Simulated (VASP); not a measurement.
Set up this calculation in VASP 6.6.1, as the native input.

```
Task                   : single point
Functional             : LDA
Potentials or basis    : VASP PAW LDA potentials, release 64 (I)
Cutoff                 : 500 eV
k mesh                 : 13 × 13 × 13
Occupations            : fermi-dirac, width 0.05 eV
Spin                   : no spin polarisation
Dipole correction      : no
Further INCAR settings : ALGO = Normal; EDIFF = 1e-06; NBANDS = 10
```

The structure of I lies in POSCAR:

```
I
1.0
    0.0000000000      2.4918709371      2.4918709371
    2.4918709371      0.0000000000      2.4918709371
    2.4918709371      2.4918709371      0.0000000000
I
1
Direct
    0.0000000000      0.0000000000      0.0000000000
```

One way to write it, as run:

INCAR

```
SYSTEM = I
PREC = Accurate
ENCUT = 500
EDIFF = 1E-6
ISMEAR = -1
SIGMA = 0.05
LREAL = .False.
LASPH = .True.
NELM = 120
ALGO = Normal
ISIF = 2
LWAVE = .False.
LCHARG = .False.
NBANDS = 10
GGA_COMPAT = .False.
```

KPOINTS

```
regular mesh
0
Gamma
  13 13 13
  0 0 0
```

Potentials or basis: VASP PAW LDA potentials, release 64 (I).

The run is started by

```bash
$ cat potpaw_LDA.64/I/POTCAR > POTCAR
$ mpirun -np 1 vasp_std > vasp.out
```

It gave:

- Pressure: -0.1 GPa
- Band gap on the k mesh: zero (an odd number of electrons rules out a gap without spin polarisation)

Caveat: spin-orbit coupling is left out, which moves the levels of the heavy elements; an odd number of electrons without spin polarisation forces a metal; a magnetic or distorted state may lie lower.

Wall time 16 s on 1 thread of Intel Xeon 8481C, with other jobs on the host, peak memory 0.15 GiB.
